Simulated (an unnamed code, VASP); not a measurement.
## TaMo3 in VASP and in the unnamed code

```
CELL_PARAMETERS angstrom
5.55520 0.00000 0.00000
-2.77760 4.81095 0.00000
0.00000 0.00000 5.02300
ATOMIC_POSITIONS crystal
Ta 0.66667 0.33333 0.25000
Ta 0.33333 0.66667 0.75000
Mo 0.33190 0.16595 0.75000
Mo 0.83405 0.16595 0.75000
Mo 0.83405 0.66810 0.75000
Mo 0.66810 0.83405 0.25000
Mo 0.16595 0.83405 0.25000
Mo 0.16595 0.33190 0.25000
```

Change from the starting cell: species swapped into the LuZr3 type (P6_3/mmc, No. 194).

Alike in both runs: functional PBE; k mesh 12 × 12 × 8; occupations gaussian, width 0.1 eV; no spin polarisation.

The unnamed code relaxed the structure, and its values are those at the end. VASP's run is a single point on that final structure, the one shown.

|  | VASP | unnamed code |
| --- | --- | --- |
| version | VASP 6.6.1 | unnamed code |
| potentials or method | VASP PAW PBE potentials, release 64 (Ta_pv, Mo_sv) | scalar-relativistic, plane waves, PAW |
| plane-wave cutoff (eV) | 520 | 420 |
| valence electrons in the cell | 106 | 110 |

```csv
,VASP,unnamed code,unnamed code less VASP
gap on the k mesh at the Fermi level (eV),none,none,-
pressure (GPa),0.4,0.0,-0.35
```

A gap of «none» marks a metal or a gap that the smearing closes. VASP's potentials hold 106 valence electrons a cell and the unnamed code's 110, so a difference there can come from the potentials and not from the codes.

Spin-orbit coupling is off throughout.

Time and hardware:

- unnamed code: 221 s of wall time on 1 thread of an Intel Xeon at 2.7 GHz, started by `dft run input.yaml --threads 1 --pin off --max-ram 2560MiB --backend cpu --events-out ev --progress --plain --runs-dir out`.

Each run was timed once on a shared host, so it is rough. The unnamed code's time covers its whole relaxation, of 4 steps. The unnamed code was a development build.
